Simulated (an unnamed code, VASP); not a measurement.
One calculation of InSb, two programs

File POSCAR:

```
InSb
1.0
    0.0000000000      3.2795130186      3.2795130186
    3.2795130186      0.0000000000      3.2795130186
    3.2795130186      3.2795130186      0.0000000000
In Sb
1 1
Direct
    0.0000000000      0.0000000000      0.0000000000
    0.2500000000      0.2500000000      0.2500000000
```

Contents of INCAR.step1:

```
SYSTEM = InSb
PREC = Accurate
ENCUT = 520
ISMEAR = -1
SIGMA = 0.02
LREAL = .FALSE.
LASPH = .TRUE.
NELM = 80
NBANDS = 16
GGA = PE
ALGO = Normal
EDIFF = 1E-4
LWAVE = .TRUE.
LCHARG = .FALSE.
```

File INCAR.step2:

```
SYSTEM = InSb
PREC = Accurate
ENCUT = 520
EDIFF = 1E-7
ISMEAR = -1
SIGMA = 0.02
LREAL = .FALSE.
LASPH = .TRUE.
NELM = 80
ALGO = Normal
ISIF = 2
LWAVE = .FALSE.
LCHARG = .TRUE.
METAGGA = R2SCAN
LMIXTAU = .TRUE.
LELF = .TRUE.
LVHAR = .TRUE.
NBANDS = 16
ISTART = 1
```

KPOINTS

```
Automatic mesh
0
G
  6 6 6
  0 0 0
```

Input for the unnamed code:

```yaml
crystal:
  lattice:
    - [0.0, 3.2795130186, 3.2795130186]
    - [3.2795130186, 0.0, 3.2795130186]
    - [3.2795130186, 3.2795130186, 0.0]
  atoms:
    - { symbol: In, position: [0.0, 0.0, 0.0] }
    - { symbol: Sb, position: [0.25, 0.25, 0.25] }
kpoints:
  mp_grid: { grid: [6, 6, 6] }
  band_path:
    path:
      - [0.0, 0.0, 0.0]
      - [-0.5, -0.5, 0.0]
      - [-0.375, -0.375, 0.25]
      - [-0.375, 0.0, 0.375]
      - [0.0, 0.0, 0.5]
      - [-0.5, -0.25, 0.25]
    npoints: 1
hamiltonian:
  xc: r2scan
scf:
  occupations: { method: fermi_dirac, width: 0.02 }
  n_extra_bands: 4
output:
  forces: true
  stress: true
  eigenvalues: true
```

Alike in both runs: task single point; functional r2SCAN; k mesh 6 × 6 × 6; occupations fermi-dirac, width 0.02 eV; no spin polarisation.

|  | VASP | unnamed code |
| --- | --- | --- |
| version | VASP 6.6.1 | unnamed code |
| potentials or method | VASP PAW PBE potentials, release 64 (In_d, Sb) | plane waves, PAW |
| plane-wave cutoff (eV) | 520 | 500 |
| valence electrons in the cell | 18 | 28 |

|  | VASP | unnamed code | unnamed code less VASP |
| --- | --- | --- | --- |
| pressure (GPa) | 0.0 | 0.0 | -0.01 |

VASP's potentials were made for PBE, not for r2SCAN. VASP's potentials hold 18 valence electrons a cell and the unnamed code's 28, so a difference there can come from the potentials and not from the codes.

Spin-orbit coupling is off throughout.

Run times:

|  | unnamed code | VASP |
| --- | --- | --- |
| wall time | 6.7 s | not given |
| run on | 2 threads | 1 core |
| processor | Arm Neoverse N1 | Intel Xeon 8259CL |
| launch command | `dft run input.yaml --threads 2 --pin off --max-ram 2211MiB --backend cpu --events-out ev --progress --plain --runs-dir out` | `mpirun -np 1 vasp_std > vasp.out` |

Each time is that of a single run on a host shared with other jobs, which can slow it. A run may also have computed things that aren't shown. The unnamed code was a development build.
